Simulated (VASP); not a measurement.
# Se (P3_121) in VASP: notebook

The runs below take Se through single point, relaxation of cell and atoms, with PBEsol.

All numbers are computed with VASP 6.6.1; they aren't measurements. Logs are shortened: lines on timing, memory, paths and dates and some standing lists are left out, and cuts for length are marked.

### Step 1. The cell of the first run

The structure is trigonal, space group P3_121 (No. 152). Conventional cell: a = 4.029 Å, b = 4.029 Å, c = 5.125 Å, α = 90.00°, β = 90.00°, γ = 120.00°. Within 3.2 Å of Se (site symmetry 2) lie 6 Se at 2.44 to 3.17 Å.

### Step 2. Single point, PBEsol

File INCAR:

```
SYSTEM = Se
  PREC = Accurate
  ENCUT = 500
  EDIFF = 1E-6
  ISMEAR = -1
  SIGMA = 0.02
  LREAL = .FALSE.
  LASPH = .TRUE.
  NELM = 120
  ALGO = Normal
  ISIF = 2
  LWAVE = .FALSE.
  LCHARG = .FALSE.
  GGA = PS
  NBANDS = 16
  GGA_COMPAT = .FALSE.
```

File KPOINTS:

```
regular mesh
0
G
  6 6 5
  0 0 0
```

File POSCAR:

```
Se
1.0
    4.0287563300      0.0000000000      0.0000000000
   -2.0143781650      3.4890053274      0.0000000000
    0.0000000000      0.0000000000      5.1250985093
Se
3
Direct
    0.2499317739      0.0000000000      0.3333333333
    0.0000000000      0.2499317739      0.6666666667
    0.7500682261      0.7500682261      0.0000000000
```

Potentials or basis: VASP PAW PBE potentials, release 64 (Se).

Run with:

```
$ cat potpaw_PBE.64/Se/POTCAR > POTCAR
$ mpirun -np 1 vasp_std > vasp.out
```

OUTCAR:

```text
SYSTEM = Se
   PREC = Accurate
   ENCUT = 500
   EDIFF = 1E-6
   ISMEAR = -1
   LREAL = .FALSE.
   LASPH = .TRUE.
   NELM = 120
   ISIF = 2
   GGA = PS

 ion  position               nearest neighbor table
   1  0.250  0.000  0.333-   3 2.44   2 2.44
   2  0.000  0.250  0.667-   3 2.44   1 2.44
   3  0.750  0.750  0.000-   2 2.44   1 2.44

  LATTYP: Found a hexagonal cell.
 ALAT       =     4.0287563300
 C/A-ratio  =     1.2721291857

  Lattice vectors:

 A1 = (   4.0287563300,   0.0000000000,   0.0000000000)
 A2 = (  -2.0143781650,   3.4890053274,   0.0000000000)
 A3 = (   0.0000000000,   0.0000000000,   5.1250985093)

Analysis of symmetry for initial positions (statically):
=====================================================================
 Subroutine PRICEL returns:
 Original cell was already a primitive cell.

 Routine SETGRP: Setting up the symmetry group for a
 hexagonal supercell.

 Subroutine GETGRP returns: Found  6 space group operations
 (whereof  2 operations were pure point group operations)
 out of a pool of 24 trial point group operations.

The static configuration has the point symmetry C_2 .
 The point group associated with its full space group is D_3 .

Analysis of symmetry for dynamics (positions and initial velocities):
=====================================================================
 Subroutine PRICEL returns:
 Original cell was already a primitive cell.

 Routine SETGRP: Setting up the symmetry group for a
 hexagonal supercell.

 Subroutine GETGRP returns: Found  6 space group operations
 (whereof  2 operations were pure point group operations)
 out of a pool of 24 trial point group operations.

The dynamic configuration has the point symmetry C_2 .
 The point group associated with its full space group is D_3 .

 Subroutine INISYM returns: Found  6 space group operations
 (whereof  2 operations are pure point group operations),
 and found     1 'primitive' translations

----------------------------------------------------------------------------------------

                                     Primitive cell

  volume of cell :      72.0402

  direct lattice vectors                    reciprocal lattice vectors
     4.028756330  0.000000000  0.000000000     0.248215558  0.143307319  0.000000000
    -2.014378165  3.489005327  0.000000000     0.000000000  0.286614638  0.000000000
     0.000000000  0.000000000  5.125098509     0.000000000  0.000000000  0.195118201

  length of vectors
     4.028756330  4.028756330  5.125098509     0.286614638  0.286614638  0.195118201

  position of ions in fractional coordinates (direct lattice)
     0.249931774  0.000000000  0.333333333
     0.000000000  0.249931774  0.666666667
     0.750068226  0.750068226  0.000000000

  ion indices of the primitive-cell ions
   primitive index   ion index
                 1           1
                 2           2
                 3           3

----------------------------------------------------------------------------------------

 KPOINTS: regular mesh

Automatic generation of k-mesh.
 Grid dimensions read from file:
 generate k-points for:    6    6    5

 Generating k-lattice:

  Cartesian coordinates                     Fractional coordinates (reciprocal lattice)
     0.041369260  0.023884553  0.000000000     0.166666667  0.000000000  0.000000000
     0.000000000  0.047769106  0.000000000     0.000000000  0.166666667  0.000000000
     0.000000000  0.000000000  0.039023640     0.000000000  0.000000000  0.200000000

  Length of vectors
     0.047769106  0.047769106  0.039023640

  Shift w.r.t. Gamma in fractional coordinates (k-lattice)
     0.000000000  0.000000000  0.000000000

 Subroutine IBZKPT returns following result:
 ===========================================

 Found     27 irreducible k-points:

 Following reciprocal coordinates:
            Coordinates               Weight
  0.000000  0.000000  0.000000      1.000000
  0.166667  0.000000  0.000000      6.000000
  0.333333  0.000000  0.000000      6.000000
  0.500000 -0.000000  0.000000      3.000000
  0.166667  0.166667  0.000000      6.000000
  0.333333  0.166667  0.000000     12.000000
[... 16 lines left out ...]
  0.500000 -0.000000  0.400000      6.000000
  0.166667  0.166667  0.400000     12.000000
 [... further k-points ...]
   k-points           NKPTS =     27   k-points in BZ     NKDIM =     27   number of bands    NBANDS=     16
   number of dos      NEDOS =    301   number of ions     NIONS =      3
   total plane-waves  NPLWV =  36000
   dimension x,y,z NGX =    30 NGY =   30 NGZ =   40
   dimension x,y,z NGXF=    60 NGYF=   60 NGZF=   80
   ions per type =               3
   NGX,Y,Z   is equivalent  to a cutoff of  12.38, 12.38, 12.98 a.u.
   NGXF,Y,Z  is equivalent  to a cutoff of  24.76, 24.76, 25.95 a.u.
 SYSTEM =  Se
   PREC   = accura    normal or accurate (medium, high low for compatibility)
   ISTART =      0    job   : 0-new  1-cont  2-samecut
   ICHARG =      2    charge: 1-file 2-atom 10-const
   ISPIN  =      1    spin polarized calculation?
   LNONCOLLINEAR =      F non collinear calculations
   LSORBIT =      F    spin-orbit coupling
   LASPH  =      T    aspherical Exc in radial PAW
   ENCUT  =  500.0 eV  36.75 Ry    6.06 a.u.   7.35  7.35  9.34*2*pi/ulx,y,z
   NELM   =    120;   NELMIN=  2; NELMDL= -5     # of ELM steps
   EDIFF  = 0.1E-05   stopping-criterion for ELM
   LREAL  =      F    real-space projection
   EDIFFG = 0.1E-04   stopping-criterion for IOM
   NSW    =      0    number of steps for IOM
   IBRION =     -1    ionic relax: 0-MD 1-quasi-New 2-CG
   NFREE  =      0    steps in history (QN), initial steepest desc. (CG)
   ISIF   =      2    stress and relaxation
   ISYM   =      2    0-nonsym 1-usesym 2-fastsym
   POTIM  = 0.5000    time-step for ionic-motion
   TEBEG  =    0.0;   TEEND  =   0.0 temperature during run
   PSTRESS=    0.0 pullay stress
   NELECT =      18.0000    total number of electrons
   NUPDOWN=      -1.0000    fix difference up-down
   EMIN   =  10.00;   EMAX   =-10.00  energy-range for DOS
   EFERMI =   0.00;   METHOD = LEGACY
   ISMEAR =    -1;   SIGMA  =   0.02  broadening in eV -4-tet -1-fermi 0-gaus
   EFERMI_NEDOS =   21; number of points for ismear=-14 and -15
   IALGO  =     38    algorithm
   IMIX   =      4    mixing-type and parameters
     AMIX     =   0.40;   BMIX     =  1.00
     AMIX_MAG =   1.60;   BMIX_MAG =  1.00
  volume/ion in A,a.u.               =      24.01       162.05
  Fermi-wavevector in a.u.,A,eV,Ry     =   1.031116  1.948526 14.465707  1.063200
  Thomas-Fermi vector in A             =   2.165248
   LORBIT       =      0    0 simple, 1 ext, 2 COOP (PROOUT), +10 PAW based schemes
   GGA     = PS    functional components
   LHFCALC =     F    Hartree Fock is set to
   AEXX    =    0.0000 exact exchange contribution
   IVDW    =     0    specifies the selected vdW correction
   LEPSILON=     F    determine dielectric tensor
   LRPA    =     F    only Hartree local field effects (RPA)
 non-spin polarized calculation
  energy-cutoff  :      500.00
  volume of cell :       72.04
 maximum number of plane-waves:      1854
 NGX is ok and might be reduce to    30

 number of electron      18.0000001 magnetization

 Free energy of the ion-electron system (eV)
  ---------------------------------------------------
  ext. energy  EPLUGINS =         0.00000000
  ---------------------------------------------------
  free energy    TOTEN  =       -11.55807004 eV

  energy without entropy =      -11.55807004  energy(sigma->0) =      -11.55807004

 E-fermi :   4.1882     XC(G=0):  -9.7111

 val. band max:        3.7496079245   @ k =   0.3333   0.3333   0.4000
 cond. band min:       4.6312285006   @ k =   0.0000   0.0000   0.4000
 fundamental gap:      0.8816205761
 Fermi energy:         4.1881731288

 k-point     1 :       0.0000    0.0000    0.0000
  band No.  band energies     occupation
      1     -12.2961      2.00000
      2      -8.1892      2.00000
      3      -8.1892      2.00000
      4       0.1020      2.00000
      5       0.3542      2.00000
      6       0.3542      2.00000
[... 8 lines left out ...]
     15      10.6181      0.00000
     16      12.0851      0.00000

 k-point     2 :       0.1667    0.0000    0.0000
  band No.  band energies     occupation
      1     -12.1056      2.00000
      2      -8.2799      2.00000
      3      -8.1414      2.00000
      4      -0.9713      2.00000
      5      -0.2900      2.00000
      6       0.1996      2.00000
[... 8 lines left out ...]
     15      11.5140      0.00000
     16      12.0878      0.00000

 k-point     3 :       0.3333    0.0000    0.0000
  band No.  band energies     occupation
      1     -11.6301      2.00000
      2      -8.6274      2.00000
      3      -8.0373      2.00000
      4      -1.7506      2.00000
      5      -0.9912      2.00000
      6      -0.2043      2.00000
[... 8 lines left out ...]
     15      12.7279      0.00000
     16      13.5494      0.00000

 k-point     4 :       0.5000   -0.0000    0.0000
  band No.  band energies     occupation
      1     -11.3036      2.00000
      2      -8.9303      2.00000
      3      -7.9811      2.00000
      4      -1.8159      2.00000
      5      -1.2617      2.00000
      6      -0.1006      2.00000
[... 8 lines left out ...]
     15      14.2947      0.00000
     16      14.7223      0.00000
[... 324 lines left out ...]
 k-point    22 :       0.0000    0.3333    0.4000
  band No.  band energies     occupation
      1     -10.9781      2.00000
      2     -10.2658      2.00000
      3      -6.9776      2.00000
      4      -2.2027      2.00000
      5      -0.8387      2.00000
      6      -0.0474      2.00000
[... 8 lines left out ...]
     15      12.4574      0.00000
     16      13.2035      0.00000

 k-point    23 :       0.5000   -0.0000    0.4000
  band No.  band energies     occupation
      1     -10.7444      2.00000
      2     -10.0207      2.00000
      3      -7.5036      2.00000
      4      -2.6112      2.00000
      5      -0.9037      2.00000
      6      -0.3086      2.00000
[... 8 lines left out ...]
     15      13.6925      0.00000
     16      14.4162      0.00000

 k-point    24 :       0.1667    0.1667    0.4000
  band No.  band energies     occupation
      1     -11.1084      2.00000
      2     -10.3244      2.00000
      3      -6.7996      2.00000
      4      -1.6592      2.00000
      5      -0.8334      2.00000
      6      -0.1826      2.00000
[... 8 lines left out ...]
     15      11.6560      0.00000
     16      12.2475      0.00000

 [... further k-points ...]

------------------------ aborting loop because EDIFF is reached ----------------------------------------

  FORCE on cell =-STRESS in cart. coord.  units (eV):
  Direction    XX          YY          ZZ          XY          YZ          ZX
  --------------------------------------------------------------------------------------
  -------------------------------------------------------------------------------------
  Total        0.0711882      0.0711882      0.0818590     -0.0000000     -0.0000000     -0.0000000
  in kB        1.5832294      1.5832294      1.8205474     -0.0000000     -0.0000000     -0.0000000
  external PRESSURE =       1.6623354 kB  Pullay stress =       0.0000000 kB

 VOLUME and BASIS-vectors are now :
 -----------------------------------------------------------------------------
  energy-cutoff  :      500.00
  volume of cell :       72.04
      direct lattice vectors                 reciprocal lattice vectors
     4.028756330  0.000000000  0.000000000     0.248215558  0.143307319  0.000000000
    -2.014378165  3.489005327  0.000000000     0.000000000  0.286614638  0.000000000
     0.000000000  0.000000000  5.125098509     0.000000000  0.000000000  0.195118201

 POSITION                                       TOTAL-FORCE (eV/Angst)
 -----------------------------------------------------------------------------------
      1.00691      0.00000      1.70837         0.008926     -0.000000     -0.000000
     -0.50346      0.87201      3.41673        -0.004463      0.007730      0.000000
      1.51092      2.61699      0.00000        -0.004463     -0.007730      0.000000
 -----------------------------------------------------------------------------------
    total drift:                               -0.000001     -0.000001      0.000000

  FREE ENERGIE OF THE ION-ELECTRON SYSTEM (eV)
  ---------------------------------------------------
  free  energy   TOTEN  =       -11.5580700360 eV

  energy  without entropy=      -11.5580700360  energy(sigma->0) =      -11.55807004
```

Run time: 50 s. Hardware: 1 thread of Intel Xeon 8259CL, shared host; peak memory 0.18 GiB.

What came out:

```yaml
Free_energy: -11.5581 eV
Pressure: 0.2 GPa
Largest_force: 0.009 eV/Å
Band_gap_on_the_k_mesh: 0.88 eV (least direct gap 0.97 eV)
```

Forces on the atoms (eV/Å):
```
Se   0.009  0.000  0.000
Se  -0.004  0.008  0.000
Se  -0.004 -0.008  0.000
```

Caveat: the PAW data sets were made with another functional, which shifts forces and pressure a little.

[end of part 1 of 2]
